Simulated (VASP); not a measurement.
# SnSe (F-43m) in VASP: notebook

SnSe is run at these levels: PBE; tasks: single point.

Program: VASP 6.6.1. These are calculated values, not measurements. Logs are shortened: lines on timing, memory, paths and dates and some standing lists are left out, and cuts for length are marked.

## Step 1: The cell of the first run

It takes space group F-43m (No. 216, cubic). Conventional cell: a = 6.640 Å, b = 6.640 Å, c = 6.640 Å, α = 90.00°, β = 90.00°, γ = 90.00°. Within 3.8 Å of Sn (site symmetry -43m) lie 4 Se at 2.88 Å. Within 3.8 Å of Se (site symmetry -43m) lie 4 Sn at 2.88 Å.

## Step 2: Single point, PBE (36.59 Å³/atom)

Input file INCAR:

```
SYSTEM = SnSe
PREC = Accurate
ENCUT = 520
EDIFF = 1E-7
ISMEAR = -1
SIGMA = 0.02
LREAL = .False.
LASPH = .True.
NELM = 100
ALGO = Normal
ISIF = 2
LWAVE = .False.
LCHARG = .True.
GGA = PE
LELF = .True.
LVHAR = .True.
NBANDS = 17
```

Input file KPOINTS:

```
Automatic mesh
0
Gamma
  6 6 6
  0 0 0
```

Input file POSCAR:

```
SnSe
1.0
    0.0000000000      3.3199477853      3.3199477853
    3.3199477853      0.0000000000      3.3199477853
    3.3199477853      3.3199477853      0.0000000000
Sn Se
1 1
Direct
    0.0000000000      0.0000000000      0.0000000000
    0.2500000000      0.2500000000      0.2500000000
```

Potentials or basis: VASP PAW PBE potentials, release 64 (Sn_d, Se).

On the command line:

```
> cat potpaw_PBE.64/Sn_d/POTCAR potpaw_PBE.64/Se/POTCAR > POTCAR
> mpirun -np 1 vasp_std > vasp.out
```

OUTCAR:

```text
SYSTEM = SnSe
   PREC = Accurate
   ENCUT = 520
   EDIFF = 1E-7
   ISMEAR = -1
   LREAL = .False.
   LASPH = .True.
   NELM = 100
   ISIF = 2
   GGA = PE

 ion  position               nearest neighbor table
   1  0.000  0.000  0.000-   2 2.88   2 2.88   2 2.88   2 2.88
   2  0.250  0.250  0.250-   1 2.88   1 2.88   1 2.88   1 2.88

  LATTYP: Found a face centered cubic cell.
 ALAT       =     6.6398955706

  Lattice vectors:

 A1 = (   0.0000000000,   3.3199477853,   3.3199477853)
 A2 = (   3.3199477853,   0.0000000000,   3.3199477853)
 A3 = (   3.3199477853,   3.3199477853,   0.0000000000)

Analysis of symmetry for initial positions (statically):
=====================================================================
 Subroutine PRICEL returns:
 Original cell was already a primitive cell.

 Routine SETGRP: Setting up the symmetry group for a
 face centered cubic supercell.

 Subroutine GETGRP returns: Found 24 space group operations
 (whereof 24 operations were pure point group operations)
 out of a pool of 48 trial point group operations.

The static configuration has the point symmetry T_d .

Analysis of symmetry for dynamics (positions and initial velocities):
=====================================================================
 Subroutine PRICEL returns:
 Original cell was already a primitive cell.

 Routine SETGRP: Setting up the symmetry group for a
 face centered cubic supercell.

 Subroutine GETGRP returns: Found 24 space group operations
 (whereof 24 operations were pure point group operations)
 out of a pool of 48 trial point group operations.

The dynamic configuration has the point symmetry T_d .

 Subroutine INISYM returns: Found 24 space group operations
 (whereof 24 operations are pure point group operations),
 and found     1 'primitive' translations

----------------------------------------------------------------------------------------

                                     Primitive cell

  volume of cell :      73.1853

  direct lattice vectors                    reciprocal lattice vectors
     0.000000000  3.319947785  3.319947785    -0.150604778  0.150604778  0.150604778
     3.319947785  0.000000000  3.319947785     0.150604778 -0.150604778  0.150604778
     3.319947785  3.319947785  0.000000000     0.150604778  0.150604778 -0.150604778

  length of vectors
     4.695115184  4.695115184  4.695115184     0.260855128  0.260855128  0.260855128

  position of ions in fractional coordinates (direct lattice)
     0.000000000  0.000000000  0.000000000
     0.250000000  0.250000000  0.250000000

  ion indices of the primitive-cell ions
   primitive index   ion index
                 1           1
                 2           2

----------------------------------------------------------------------------------------

 KPOINTS: Automatic mesh

Automatic generation of k-mesh.
 Grid dimensions read from file:
 generate k-points for:    6    6    6

 Generating k-lattice:

  Cartesian coordinates                     Fractional coordinates (reciprocal lattice)
    -0.025100796  0.025100796  0.025100796     0.166666667  0.000000000  0.000000000
     0.025100796 -0.025100796  0.025100796     0.000000000  0.166666667  0.000000000
     0.025100796  0.025100796 -0.025100796     0.000000000  0.000000000  0.166666667

  Length of vectors
     0.043475855  0.043475855  0.043475855

  Shift w.r.t. Gamma in fractional coordinates (k-lattice)
     0.000000000  0.000000000  0.000000000

 Subroutine IBZKPT returns following result:
 ===========================================

 Found     16 irreducible k-points:

 Following reciprocal coordinates:
            Coordinates               Weight
  0.000000  0.000000  0.000000      1.000000
  0.166667  0.000000  0.000000      8.000000
  0.333333  0.000000  0.000000      8.000000
  0.500000  0.000000  0.000000      4.000000
  0.166667  0.166667  0.000000      6.000000
  0.333333  0.166667  0.000000     24.000000
[... 8 lines left out ...]
 -0.333333  0.333333  0.166667     24.000000
 -0.333333  0.500000  0.166667     12.000000
   k-points           NKPTS =     16   k-points in BZ     NKDIM =     16   number of bands    NBANDS=     17
   number of dos      NEDOS =    301   number of ions     NIONS =      2
   total plane-waves  NPLWV =  46656
   dimension x,y,z NGX =    36 NGY =   36 NGZ =   36
   dimension x,y,z NGXF=    72 NGYF=   72 NGZF=   72
   ions per type =               1   1
   NGX,Y,Z   is equivalent  to a cutoff of  12.75, 12.75, 12.75 a.u.
   NGXF,Y,Z  is equivalent  to a cutoff of  25.49, 25.49, 25.49 a.u.
 SYSTEM =  SnSe
   PREC   = accura    normal or accurate (medium, high low for compatibility)
   ISTART =      0    job   : 0-new  1-cont  2-samecut
   ICHARG =      2    charge: 1-file 2-atom 10-const
   ISPIN  =      1    spin polarized calculation?
   LNONCOLLINEAR =      F non collinear calculations
   LSORBIT =      F    spin-orbit coupling
   LASPH  =      T    aspherical Exc in radial PAW
   ENCUT  =  520.0 eV  38.22 Ry    6.18 a.u.   8.73  8.73  8.73*2*pi/ulx,y,z
   NELM   =    100;   NELMIN=  2; NELMDL= -5     # of ELM steps
   EDIFF  = 0.1E-06   stopping-criterion for ELM
   LREAL  =      F    real-space projection
   EDIFFG = 0.1E-05   stopping-criterion for IOM
   NSW    =      0    number of steps for IOM
   IBRION =     -1    ionic relax: 0-MD 1-quasi-New 2-CG
   NFREE  =      0    steps in history (QN), initial steepest desc. (CG)
   ISIF   =      2    stress and relaxation
   ISYM   =      2    0-nonsym 1-usesym 2-fastsym
   POTIM  = 0.5000    time-step for ionic-motion
   TEBEG  =    0.0;   TEEND  =   0.0 temperature during run
   PSTRESS=    0.0 pullay stress
   NELECT =      20.0000    total number of electrons
   NUPDOWN=      -1.0000    fix difference up-down
   EMIN   =  10.00;   EMAX   =-10.00  energy-range for DOS
   EFERMI =   0.00;   METHOD = LEGACY
   ISMEAR =    -1;   SIGMA  =   0.02  broadening in eV -4-tet -1-fermi 0-gaus
   EFERMI_NEDOS =   21; number of points for ismear=-14 and -15
   IALGO  =     38    algorithm
   IMIX   =      4    mixing-type and parameters
     AMIX     =   0.40;   BMIX     =  1.00
     AMIX_MAG =   1.60;   BMIX_MAG =  1.00
  volume/ion in A,a.u.               =      36.59       246.94
  Fermi-wavevector in a.u.,A,eV,Ry     =   1.062373  2.007593 15.356022  1.128636
  Thomas-Fermi vector in A             =   2.197821
   LORBIT       =      0    0 simple, 1 ext, 2 COOP (PROOUT), +10 PAW based schemes
   GGA     = PE    functional components
   LHFCALC =     F    Hartree Fock is set to
   AEXX    =    0.0000 exact exchange contribution
   IVDW    =     0    specifies the selected vdW correction
   LEPSILON=     F    determine dielectric tensor
   LRPA    =     F    only Hartree local field effects (RPA)
 non-spin polarized calculation
  energy-cutoff  :      520.00
  volume of cell :       73.19
 maximum number of plane-waves:      1994
   NGX = 17   NGY = 17   NGZ = 17

 number of electron      20.0000000 magnetization

 Free energy of the ion-electron system (eV)
  ---------------------------------------------------
  ext. energy  EPLUGINS =         0.00000000
  ---------------------------------------------------
  free energy    TOTEN  =        -7.72377284 eV

  energy without entropy =       -7.72248167  energy(sigma->0) =       -7.72312725

 E-fermi :   3.2819     XC(G=0):  -8.0057

 val. band max:        3.2761242314   @ k =   0.5000   0.5000   0.0000
 cond. band min:       3.4831559077   @ k =   0.3333   0.3333   0.0000
 fundamental gap:      0.2070316764
 Fermi energy:         3.2818558178

 k-point     1 :       0.0000    0.0000    0.0000
  band No.  band energies     occupation
      1     -18.4374      2.00000
      2     -18.4374      2.00000
      3     -18.4374      2.00000
      4     -18.4214      2.00000
      5     -18.4214      2.00000
      6     -10.1588      2.00000
[... 9 lines left out ...]
     16      10.7871      0.00000
     17      11.9701      0.00000

 k-point     2 :       0.1667    0.0000    0.0000
  band No.  band energies     occupation
      1     -18.4386      2.00000
      2     -18.4365      2.00000
      3     -18.4365      2.00000
      4     -18.4212      2.00000
      5     -18.4212      2.00000
      6     -10.0457      2.00000
[... 9 lines left out ...]
     16      10.1271      0.00000
     17      11.3848      0.00000

 k-point     3 :       0.3333    0.0000    0.0000
  band No.  band energies     occupation
      1     -18.4408      2.00000
      2     -18.4348      2.00000
      3     -18.4348      2.00000
      4     -18.4208      2.00000
      5     -18.4208      2.00000
      6      -9.7925      2.00000
[... 9 lines left out ...]
     16      10.2925      0.00000
     17      11.9016      0.00000

 k-point     4 :       0.5000    0.0000    0.0000
  band No.  band energies     occupation
      1     -18.4419      2.00000
      2     -18.4341      2.00000
      3     -18.4341      2.00000
      4     -18.4204      2.00000
      5     -18.4204      2.00000
      6      -9.6483      2.00000
[... 9 lines left out ...]
     16      11.2640      0.00000
     17      11.2640      0.00000
[... 183 lines left out ...]
      1     -18.4437      2.00000
      2     -18.4332      2.00000
      3     -18.4317      2.00000
      4     -18.4221      2.00000
      5     -18.4199      2.00000
      6      -9.6109      2.00000
[... 9 lines left out ...]
     16      11.7538      0.00000
     17      12.9749      0.00000

 k-point    15 :      -0.3333    0.3333    0.1667
  band No.  band energies     occupation
      1     -18.4439      2.00000
      2     -18.4333      2.00000
      3     -18.4308      2.00000
      4     -18.4219      2.00000
      5     -18.4201      2.00000
      6      -9.5089      2.00000
[... 9 lines left out ...]
     16      11.4965      0.00000
     17      12.8075      0.00000

 k-point    16 :      -0.3333    0.5000    0.1667
  band No.  band energies     occupation
      1     -18.4457      2.00000
      2     -18.4320      2.00000
      3     -18.4297      2.00000
      4     -18.4227      2.00000
      5     -18.4195      2.00000
      6      -9.4600      2.00000
[... 9 lines left out ...]
     16      12.2697      0.00000
     17      12.3895      0.00000

------------------------ aborting loop because EDIFF is reached ----------------------------------------

  FORCE on cell =-STRESS in cart. coord.  units (eV):
  Direction    XX          YY          ZZ          XY          YZ          ZX
  --------------------------------------------------------------------------------------
  -------------------------------------------------------------------------------------
  Total        0.9640746      0.9640746      0.9640746      0.0000000      0.0000000      0.0000000
  in kB       21.1055896     21.1055896     21.1055896      0.0000000      0.0000000      0.0000000
  external PRESSURE =      21.1055896 kB  Pullay stress =       0.0000000 kB

 VOLUME and BASIS-vectors are now :
 -----------------------------------------------------------------------------
  energy-cutoff  :      520.00
  volume of cell :       73.19
      direct lattice vectors                 reciprocal lattice vectors
     0.000000000  3.319947785  3.319947785    -0.150604778  0.150604778  0.150604778
     3.319947785  0.000000000  3.319947785     0.150604778 -0.150604778  0.150604778
     3.319947785  3.319947785  0.000000000     0.150604778  0.150604778 -0.150604778

 POSITION                                       TOTAL-FORCE (eV/Angst)
 -----------------------------------------------------------------------------------
      0.00000      0.00000      0.00000         0.000000      0.000000      0.000000
      1.65997      1.65997      1.65997        -0.000000     -0.000000     -0.000000
 -----------------------------------------------------------------------------------
    total drift:                               -0.000000     -0.000000     -0.000000

  FREE ENERGIE OF THE ION-ELECTRON SYSTEM (eV)
  ---------------------------------------------------
  free  energy   TOTEN  =        -7.7237728397 eV

  energy  without entropy=       -7.7224816697  energy(sigma->0) =       -7.72312725
```

Wall time 13 s (1 thread of Intel Xeon 6975P-C (Granite Rapids), shared host); peak memory 0.2 GiB.

What came out:

* Free energy: -7.7238 eV
* Pressure: 2.1 GPa
* Band gap on the k mesh: 0.03 eV (least direct gap 0.57 eV)

Caveat: the structure was generated, so it needn't be the stable form of SnSe; semilocal functionals underestimate gaps, and a narrow one can read as zero; spin-orbit coupling is left out, which moves the levels of the heavy elements.

## Step 3: Single point, PBE

This run uses another cell than the first one, of 38.07 Å³/atom.

Input file INCAR:

```
PREC = Accurate
ENCUT = 520
EDIFF = 1E-6
ISMEAR = -1
SIGMA = 0.02
LREAL = F
LASPH = T
NELM = 80
ALGO = Normal
ISIF = 2
LWAVE = F
LCHARG = F
GGA = PE
NBANDS = 17
```

Input file KPOINTS:

```
regular mesh
0
Gamma
  6 6 6
```

Input file POSCAR:

```
SnSe
1.0
    0.0000000000      3.3639842884      3.3639842884
    3.3639842884      0.0000000000      3.3639842884
    3.3639842884      3.3639842884      0.0000000000
Sn Se
1 1
Direct
    0.0000000000      0.0000000000      0.0000000000
    0.2500000000      0.2500000000      0.2500000000
```

Potentials or basis: VASP PAW PBE potentials, release 64 (Sn_d, Se).

On the command line:

```
> cat potpaw_PBE.64/Sn_d/POTCAR potpaw_PBE.64/Se/POTCAR > POTCAR
> mpirun -np 1 vasp_std > vasp.out
```

OUTCAR:

```text
PREC = Accurate
   ENCUT = 520
   EDIFF = 1E-6
   ISMEAR = -1
   LREAL = F
   LASPH = T
   NELM = 80
   ISIF = 2
   GGA = PE

 ion  position               nearest neighbor table
   1  0.000  0.000  0.000-   2 2.91   2 2.91   2 2.91   2 2.91
   2  0.250  0.250  0.250-   1 2.91   1 2.91   1 2.91   1 2.91

  LATTYP: Found a face centered cubic cell.
 ALAT       =     6.7279685768

  Lattice vectors:

 A1 = (   0.0000000000,   3.3639842884,   3.3639842884)
 A2 = (   3.3639842884,   0.0000000000,   3.3639842884)
 A3 = (   3.3639842884,   3.3639842884,   0.0000000000)

Analysis of symmetry for initial positions (statically):
=====================================================================
 Subroutine PRICEL returns:
 Original cell was already a primitive cell.

 Routine SETGRP: Setting up the symmetry group for a
 face centered cubic supercell.

 Subroutine GETGRP returns: Found 24 space group operations
 (whereof 24 operations were pure point group operations)
[... 150 lines left out ...]
  free energy    TOTEN  =        -7.75043639 eV

  energy without entropy =       -7.75018734  energy(sigma->0) =       -7.75031187

 E-fermi :   2.9591     XC(G=0):  -7.8335

 val. band max:        2.8706482354   @ k =  -0.3333   0.5000   0.1667
 cond. band min:       3.0191239151   @ k =   0.5000   0.5000   0.0000
 fundamental gap:      0.1484756797
 Fermi energy:         2.9591141974

 k-point     1 :       0.0000    0.0000    0.0000
  band No.  band energies     occupation
      1     -18.7735      2.00000
      2     -18.7735      2.00000
      3     -18.7735      2.00000
      4     -18.7609      2.00000
      5     -18.7609      2.00000
      6     -10.2678      2.00000
[... 297 lines left out ...]
      4     -18.7620      2.00000
      5     -18.7593      2.00000
      6      -9.6361      2.00000
[... 9 lines left out ...]
     16      11.8621      0.00000
     17      11.9855      0.00000

------------------------ aborting loop because EDIFF is reached ----------------------------------------

  FORCE on cell =-STRESS in cart. coord.  units (eV):
  Direction    XX          YY          ZZ          XY          YZ          ZX
  --------------------------------------------------------------------------------------
  -------------------------------------------------------------------------------------
  Total        0.3588181      0.3588181      0.3588181      0.0000000      0.0000000      0.0000000
  in kB        7.5508024      7.5508024      7.5508024      0.0000000      0.0000000      0.0000000
  external PRESSURE =       7.5508024 kB  Pullay stress =       0.0000000 kB

 VOLUME and BASIS-vectors are now :
 -----------------------------------------------------------------------------
  energy-cutoff  :      520.00
  volume of cell :       76.14
      direct lattice vectors                 reciprocal lattice vectors
     0.000000000  3.363984288  3.363984288    -0.148633274  0.148633274  0.148633274
     3.363984288  0.000000000  3.363984288     0.148633274 -0.148633274  0.148633274
     3.363984288  3.363984288  0.000000000     0.148633274  0.148633274 -0.148633274

 POSITION                                       TOTAL-FORCE (eV/Angst)
 -----------------------------------------------------------------------------------
      0.00000      0.00000      0.00000         0.000000      0.000000      0.000000
      1.68199      1.68199      1.68199        -0.000000     -0.000000     -0.000000
 -----------------------------------------------------------------------------------
    total drift:                               -0.000000     -0.000000     -0.000000

  FREE ENERGIE OF THE ION-ELECTRON SYSTEM (eV)
  ---------------------------------------------------
  free  energy   TOTEN  =        -7.7504363924 eV

  energy  without entropy=       -7.7501873429  energy(sigma->0) =       -7.75031187
```

stdout:

```text
POSCAR found type information on POSCAR SnSe
 POSCAR found :  2 types and       2 ions
 scaLAPACK will be used
 LDA part: xc-table for (Slater+PW92), standard interpolation
 POSCAR, INCAR and KPOINTS ok, starting setup
 FFT: planning ... GRIDC
 FFT: planning ... GRID_SOFT
 FFT: planning ... GRID
 WAVECAR not read
 entering main loop
```

It took 12 s on 1 thread of Intel Xeon 6975P-C (Granite Rapids), shared host; peak memory 0.2 GiB.

What came out:

```
Free energy            : -7.7504 eV
Pressure               : 0.8 GPa
Band gap on the k mesh : 0.15 eV (least direct gap 0.64 eV)
```

Caveat: the structure was generated, so it needn't be the stable form of SnSe; semilocal functionals underestimate gaps, and a narrow one can read as zero; spin-orbit coupling is left out, which moves the levels of the heavy elements.

The gap in the log of VASP goes by the Fermi energy; the results here count the filled bands.